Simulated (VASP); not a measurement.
# CuO (C2/c) in VASP: single point with PBE+U

Aim: the single point of CuO with PBE+U.

All numbers are computed with VASP 6.6.1; they aren't measurements. Logs are shortened: lines on timing, memory, paths and dates and some standing lists are left out, and cuts for length are marked.

### 1 The cell of the first run

The typed cell holds 4 atoms: a = 2.942 Å, b = 2.942 Å, c = 5.210 Å, α = 90.03°, β = 90.03°, γ = 88.59°.

### 2 Single point, PBE+U, collinear spin, ferromagnetic start (11.27 Å³/atom)

INCAR

```
ALGO = Normal
EDIFF = 1E-6
ENCUT = 600
GGA = PE
GGA_COMPAT = False
ISIF = 2
ISMEAR = 0
ISPIN = 2
LASPH = True
LCHARG = False
LDAU = True
LDAUJ = 0 0
LDAUL = 2 -1
LDAUPRINT = 1
LDAUTYPE = 2
LDAUU = 4 0
LMAXMIX = 4
LORBIT = 11
LREAL = False
LWAVE = False
MAGMOM = 0.63 0.63 0.35 0.35
NBANDS = 29
NELM = 200
PREC = Accurate
SIGMA = 0.05
```

KPOINTS

```
k-points
0
Gamma
  8 8 4
```

POSCAR

```
CuO
1.0
    2.0993865014     -2.0547073081      0.1656406876
    2.0993865014      2.0547073081      0.1656406876
   -0.4133459704      0.0000000000      5.1932345251
Cu O
2 2
Direct
    0.0000000000      0.5000000000      0.0000000000
    0.5000000000      0.0000000000      0.5000000000
    0.5001797792      0.4998202208      0.2500000000
    0.4998202208      0.5001797792      0.7500000000
```

Potentials or basis: VASP PAW PBE potentials, release 64 (Cu, O).

Run with:

```sh
$ cat potpaw_PBE.64/Cu/POTCAR potpaw_PBE.64/O/POTCAR > POTCAR
$ mpirun -np 1 vasp_std > vasp.out
```

OUTCAR:

```text
EDIFF = 1E-6
   ENCUT = 600
   GGA = PE
   ISIF = 2
   ISMEAR = 0
   ISPIN = 2
   LASPH = True
   LORBIT = 11
   LREAL = False
   NELM = 200
   PREC = Accurate

 ion  position               nearest neighbor table
   1  0.000  0.500  0.000-   3 1.96   4 1.96   4 1.96   3 1.96
   2  0.500  0.000  0.500-   4 1.96   3 1.96   4 1.96   3 1.96
   3  0.500  0.500  0.250-   2 1.96   1 1.96   2 1.96   1 1.96
   4  0.500  0.500  0.750-   1 1.96   2 1.96   2 1.96   1 1.96

  LATTYP: Found a base centered monoclinic cell.
 ALAT       =     4.2118217055
 B/A-ratio  =     0.9756857967
 C/A-ratio  =     1.2369133064
 COS(beta)  =    -0.0006892681

  Lattice vectors:

 A1 = (   2.0993865014,  -2.0547073081,   0.1656406876)
 A2 = (   2.0993865014,   2.0547073081,   0.1656406876)
 A3 = (  -0.4133459704,   0.0000000000,   5.1932345251)

Analysis of symmetry for initial positions (statically):
=====================================================================
 Subroutine PRICEL returns:
 Original cell was already a primitive cell.

 Routine SETGRP: Setting up the symmetry group for a
 base centered monoclinic supercell.

 Subroutine GETGRP returns: Found  4 space group operations
 (whereof  2 operations were pure point group operations)
 out of a pool of  4 trial point group operations.

The static configuration has the point symmetry S_2 .
 The point group associated with its full space group is C_2h.

Analysis of symmetry for dynamics (positions and initial velocities):
=====================================================================
 Subroutine PRICEL returns:
 Original cell was already a primitive cell.

 Routine SETGRP: Setting up the symmetry group for a
 base centered monoclinic supercell.

 Subroutine GETGRP returns: Found  4 space group operations
 (whereof  2 operations were pure point group operations)
 out of a pool of  4 trial point group operations.

The dynamic configuration has the point symmetry S_2 .
 The point group associated with its full space group is C_2h.

Analysis of structural, dynamic, and magnetic symmetry:
=====================================================================
 Subroutine PRICEL returns:
 Original cell was already a primitive cell.

 Routine SETGRP: Setting up the symmetry group for a
 base centered monoclinic supercell.

 Subroutine GETGRP returns: Found  4 space group operations
 (whereof  2 operations were pure point group operations)
 out of a pool of  4 trial point group operations.

The overall configuration has the point symmetry S_2 .
 The point group associated with its full space group is C_2h.

 Subroutine INISYM returns: Found  4 space group operations
 (whereof  2 operations are pure point group operations),
 and found     1 'primitive' translations

----------------------------------------------------------------------------------------

                                     Primitive cell

  volume of cell :      45.0847

  direct lattice vectors                    reciprocal lattice vectors
     2.099386501 -2.054707308  0.165640688     0.236678507 -0.243343662  0.018837991
[... 145 lines left out ...]

  0.9450  0.0193  0.0118 -0.0233  0.0020
  0.0193  0.7012  0.0382  0.2696 -0.0218
  0.0118  0.0382  0.9616 -0.0380  0.0029
 -0.0233  0.2696 -0.0380  0.6901  0.0222
  0.0020 -0.0218  0.0029  0.0222  0.9625

 occupancies and eigenvectors

  o =  0.4172  v =  0.0000  0.0000  0.0000  0.0000  0.0000  0.0546 -0.6942  0.0974  0.7088 -0.0572      0.0000  0.0000  0.0000  0.0000  0.0000  0.0000  0.0000  0.0000  0.0000  0.0000
  o =  0.9386  v =  0.0000  0.0000  0.0000  0.0000  0.0000  0.8815  0.0703 -0.4624  0.0635 -0.0118      0.0000  0.0000  0.0000  0.0000  0.0000  0.0000  0.0000  0.0000  0.0000  0.0000
  o =  0.9473  v =  0.8911  0.0712 -0.4438  0.0607 -0.0134  0.0000  0.0000  0.0000  0.0000  0.0000      0.0000  0.0000  0.0000  0.0000  0.0000  0.0000  0.0000  0.0000  0.0000  0.0000
  o =  0.9642  v =  0.0000  0.0000  0.0000  0.0000  0.0000 -0.0122  0.0014 -0.0082 -0.0771 -0.9969      0.0000  0.0000  0.0000  0.0000  0.0000  0.0000  0.0000  0.0000  0.0000  0.0000
  o =  0.9655  v =  0.0000  0.0000  0.0000  0.0000  0.0000 -0.0571  0.7155  0.0957  0.6877 -0.0523      0.0000  0.0000  0.0000  0.0000  0.0000  0.0000  0.0000  0.0000  0.0000  0.0000
  o =  0.9720  v = -0.0570  0.7137  0.0961  0.6891 -0.0579  0.0000  0.0000  0.0000  0.0000  0.0000      0.0000  0.0000  0.0000  0.0000  0.0000  0.0000  0.0000  0.0000  0.0000  0.0000
  o =  0.9732  v =  0.0141  0.0028  0.0097  0.0807  0.9966  0.0000  0.0000  0.0000  0.0000  0.0000      0.0000  0.0000  0.0000  0.0000  0.0000  0.0000  0.0000  0.0000  0.0000  0.0000
  o =  0.9747  v =  0.0000  0.0000  0.0000  0.0000  0.0000  0.4653  0.0361  0.8761 -0.1212 -0.0035      0.0000  0.0000  0.0000  0.0000  0.0000  0.0000  0.0000  0.0000  0.0000  0.0000
  o =  0.9786  v =  0.4465  0.0347  0.8856 -0.1229 -0.0051  0.0000  0.0000  0.0000  0.0000  0.0000      0.0000  0.0000  0.0000  0.0000  0.0000  0.0000  0.0000  0.0000  0.0000  0.0000
  o =  1.0224  v =  0.0550 -0.6960  0.0973  0.7070 -0.0570  0.0000  0.0000  0.0000  0.0000  0.0000      0.0000  0.0000  0.0000  0.0000  0.0000  0.0000  0.0000  0.0000  0.0000  0.0000

atom =   2  type =  1  l = 2

 onsite density matrix

spin component  1

  0.9539 -0.0034 -0.0126 -0.0003 -0.0001
 -0.0034  0.9963  0.0024  0.0249 -0.0020
 -0.0126  0.0024  0.9728  0.0034 -0.0004
 -0.0003  0.0249  0.0034  0.9972 -0.0019
 -0.0001 -0.0020 -0.0004 -0.0019  0.9733

spin component  2

  0.9450  0.0193 -0.0118  0.0233 -0.0020
  0.0193  0.7012 -0.0382 -0.2696  0.0218
 -0.0118 -0.0382  0.9616 -0.0380  0.0029
  0.0233 -0.2696 -0.0380  0.6901  0.0222
 -0.0020  0.0218  0.0029  0.0222  0.9625

 occupancies and eigenvectors

  o =  0.4172  v =  0.0000  0.0000  0.0000  0.0000  0.0000 -0.0546  0.6942  0.0974  0.7088 -0.0572      0.0000  0.0000  0.0000  0.0000  0.0000  0.0000  0.0000  0.0000  0.0000  0.0000
  o =  0.9386  v =  0.0000  0.0000  0.0000  0.0000  0.0000  0.8815  0.0703  0.4624 -0.0635  0.0118      0.0000  0.0000  0.0000  0.0000  0.0000  0.0000  0.0000  0.0000  0.0000  0.0000
  o =  0.9473  v =  0.8911  0.0712  0.4438 -0.0607  0.0134  0.0000  0.0000  0.0000  0.0000  0.0000      0.0000  0.0000  0.0000  0.0000  0.0000  0.0000  0.0000  0.0000  0.0000  0.0000
  o =  0.9642  v =  0.0000  0.0000  0.0000  0.0000  0.0000  0.0122 -0.0014 -0.0082 -0.0771 -0.9969      0.0000  0.0000  0.0000  0.0000  0.0000  0.0000  0.0000  0.0000  0.0000  0.0000
  o =  0.9655  v =  0.0000  0.0000  0.0000  0.0000  0.0000  0.0571 -0.7155  0.0957  0.6877 -0.0523      0.0000  0.0000  0.0000  0.0000  0.0000  0.0000  0.0000  0.0000  0.0000  0.0000
  o =  0.9720  v =  0.0570 -0.7137  0.0961  0.6891 -0.0579  0.0000  0.0000  0.0000  0.0000  0.0000      0.0000  0.0000  0.0000  0.0000  0.0000  0.0000  0.0000  0.0000  0.0000  0.0000
  o =  0.9732  v = -0.0141 -0.0028  0.0097  0.0807  0.9966  0.0000  0.0000  0.0000  0.0000  0.0000      0.0000  0.0000  0.0000  0.0000  0.0000  0.0000  0.0000  0.0000  0.0000  0.0000
  o =  0.9747  v =  0.0000  0.0000  0.0000  0.0000  0.0000  0.4653  0.0361 -0.8761  0.1212  0.0035      0.0000  0.0000  0.0000  0.0000  0.0000  0.0000  0.0000  0.0000  0.0000  0.0000
  o =  0.9786  v =  0.4465  0.0347 -0.8856  0.1229  0.0051  0.0000  0.0000  0.0000  0.0000  0.0000      0.0000  0.0000  0.0000  0.0000  0.0000  0.0000  0.0000  0.0000  0.0000  0.0000
  o =  1.0224  v = -0.0550  0.6960  0.0973  0.7070 -0.0570  0.0000  0.0000  0.0000  0.0000  0.0000      0.0000  0.0000  0.0000  0.0000  0.0000  0.0000  0.0000  0.0000  0.0000  0.0000

 number of electron      34.0000016 magnetization       1.9513004

 Free energy of the ion-electron system (eV)
  ---------------------------------------------------
  ext. energy  EPLUGINS =         0.00000000
  ---------------------------------------------------
  free energy    TOTEN  =       -17.24979915 eV

  energy without entropy =      -17.24931355  energy(sigma->0) =      -17.24955635

 E-fermi :   4.4332     XC(G=0): -11.1615

 val. band max:        4.4198554891   @ k =  -0.3750   0.3750   0.0000
 cond. band min:       4.4516273596   @ k =  -0.3750   0.3750   0.0000
 fundamental gap:      0.0317718705
 Fermi energy:         4.4332125204

 spin component 1

 k-point     1 :       0.0000    0.0000    0.0000
  band No.  band energies     occupation
      1     -14.9310      1.00000
      2     -13.6711      1.00000
      3      -3.6513      1.00000
      4      -2.4396      1.00000
      5      -2.3980      1.00000
      6      -0.6161      1.00000
[... 1529 lines left out ...]
     28      21.9768      0.00000
     29      25.2903      0.00000

 [... further k-points ...]

------------------------ aborting loop because EDIFF is reached ----------------------------------------

  FORCE on cell =-STRESS in cart. coord.  units (eV):
  Direction    XX          YY          ZZ          XY          YZ          ZX
  --------------------------------------------------------------------------------------
  -------------------------------------------------------------------------------------
  Total       -0.5822203     -0.5207915     -0.6088502      0.0000000      0.0000000      0.0052475
  in kB      -20.6903993    -18.5073975    -21.6367453      0.0000000      0.0000000      0.1864801
  external PRESSURE =     -20.2781807 kB  Pullay stress =       0.0000000 kB

 VOLUME and BASIS-vectors are now :
 -----------------------------------------------------------------------------
  energy-cutoff  :      600.00
  volume of cell :       45.08
      direct lattice vectors                 reciprocal lattice vectors
     2.099386501 -2.054707308  0.165640688     0.236678507 -0.243343662  0.018837991
     2.099386501  2.054707308  0.165640688     0.236678507  0.243343662  0.018837991
    -0.413345970  0.000000000  5.193234525    -0.015097947  0.000000000  0.191356527

 POSITION                                       TOTAL-FORCE (eV/Angst)
 -----------------------------------------------------------------------------------
      1.04969      1.02735      0.08282        -0.000000      0.000000     -0.000000
      0.84302     -1.02735      2.67944        -0.000000      0.000000     -0.000000
      1.99605     -0.00074      1.46395         0.000000     -0.000470     -0.000000
      1.78938      0.00074      4.06057        -0.000000      0.000470      0.000000
 -----------------------------------------------------------------------------------
    total drift:                                0.000000     -0.000000     -0.000000

  FREE ENERGIE OF THE ION-ELECTRON SYSTEM (eV)
  ---------------------------------------------------
  free  energy   TOTEN  =       -17.2497991510 eV

  energy  without entropy=      -17.2493135535  energy(sigma->0) =      -17.24955635

 total charge

# of ion       s       p       d       tot
------------------------------------------
    1        0.381   0.374   9.134   9.889
    2        0.381   0.374   9.134   9.889
    3        1.554   3.422   0.000   4.976
    4        1.554   3.422   0.000   4.976
--------------------------------------------------
tot          3.870   7.592  18.267  29.729

 magnetization (x)

# of ion       s       p       d       tot
------------------------------------------
    1       -0.006   0.002   0.634   0.629
    2       -0.006   0.002   0.634   0.629
    3        0.020   0.286   0.000   0.306
    4        0.020   0.286   0.000   0.306
--------------------------------------------------
tot          0.028   0.576   1.267   1.870
```

Wall time 5.4 min (1 thread of Oxide Virtual Turin-like, shared host); peak memory 0.27 GiB.

Results:

| Item | Value |
| --- | --- |
| Free energy | -17.2498 eV |
| Pressure | -2.0 GPa |
| Net moment | 1.95 μB per cell |
| Site moments | Cu +0.63; O +0.31 μB |
| Valence electrons inside the program's atomic spheres | Cu 9.89; O 4.98 |

Levels at points of the mesh, in eV from the Fermi level:
Spin up:
```
           k point  band 16  band 17  band 18  band 19  band 20  band 21
(0.00, 0.00, 0.00)    -2.20    -0.33    -0.28     1.24     6.37     7.16
(0.50, 0.00, 0.00)    -2.00    -0.71    -0.47     3.94     5.92     6.61
(0.50, 0.50, 0.00)    -2.42    -2.36     0.16     2.56     7.45     9.56
(0.00, 0.00, 0.50)    -2.11    -0.92    -0.92     3.40     3.40    11.65
(0.50, 0.00, 0.50)    -2.46    -1.45    -0.31     4.62     5.86     8.50
(0.50, 0.50, 0.50)    -2.65    -1.93    -1.93     4.25     4.25    10.47
```
Spin down:
```
           k point  band 12  band 13  band 14  band 15  band 16  band 17  band 18  band 19  band 20  band 21
(0.00, 0.00, 0.00)    -3.08    -2.99    -2.51    -2.50    -1.60     1.49     1.69     1.76     6.47     7.49
(0.50, 0.00, 0.00)    -3.64    -3.15    -2.50    -2.41    -1.45     1.43     1.65     3.95     6.22     6.80
(0.50, 0.50, 0.00)    -3.59    -3.57    -3.46    -1.88    -1.82    -0.20     2.33     2.51     7.37     9.74
(0.00, 0.00, 0.50)    -3.58    -3.04    -3.04    -1.57    -1.57     1.30     1.30     3.69     3.69    11.82
(0.50, 0.00, 0.50)    -3.60    -3.11    -2.88    -2.38    -1.93     0.82     1.69     4.74     6.14     8.69
(0.50, 0.50, 0.50)    -3.75    -2.38    -2.38    -2.11    -2.11     0.78     0.78     4.23     4.23    10.75
```

Eigenvalues of the final occupation matrices:
```
    site  spin  trace               eigenvalues
site 1 d     1   4.89  0.95 0.97 0.97 0.98 1.02
site 1 d     2   4.26  0.42 0.94 0.96 0.97 0.97
site 2 d     1   4.89  0.95 0.97 0.97 0.98 1.02
site 2 d     2   4.26  0.42 0.94 0.96 0.97 0.97
```

The state reached can hang on the start; a lower one may exist.
